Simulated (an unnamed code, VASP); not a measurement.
# Two plane-wave programs on Ge2Cl

```
CELL_PARAMETERS angstrom
4.12667 0.00000 0.00000
-2.06334 3.57380 0.00000
0.00000 0.00000 11.79265
ATOMIC_POSITIONS crystal
Ge 0.33333 0.66667 0.17157
Ge 0.66667 0.33333 0.82843
Ge 0.00000 0.00000 0.10562
Ge 0.00000 0.00000 0.89438
Cl 0.33333 0.66667 0.35636
Cl 0.66667 0.33333 0.64364
```

Alike in both runs: functional PBE; k mesh 12 × 12 × 4; occupations gaussian, width 0.1 eV; no spin polarisation.

The unnamed code relaxed the structure, and its values are those at the end. VASP's run is a single point on that final structure, the one shown.

|  | VASP | unnamed code |
| --- | --- | --- |
| version | VASP 6.6.1 | unnamed code |
| potentials or method | VASP PAW PBE potentials, release 64 (Ge_d, Cl) | scalar-relativistic, plane waves, PAW |
| plane-wave cutoff (eV) | 520 | 420 |
| valence electrons in the cell | 70 | 70 |

|  | VASP | unnamed code | unnamed code less VASP |
| --- | --- | --- | --- |
| gap on the k mesh at the Fermi level (eV) | none | none | - |
| pressure (GPa) | -0.1 | 0.0 | +0.12 |
| rms of the force components (eV/Å) | 0.018 | 0.001 | -0.0174 |

A gap of «none» marks a metal or a gap that the smearing closes.

How long it took:

- unnamed code: 7.3 min of wall time on 1 thread of an Intel Xeon at 2.5 GHz (Skylake/Cascade Lake), started by `dft run input.yaml --threads 1 --pin off --max-ram 2560MiB --backend cpu --events-out ev --progress --plain --runs-dir out`.

Each run was timed once on a host shared with other jobs, which can slow it. The unnamed code's time covers its whole relaxation, of 7 steps. The unnamed code was a development build.
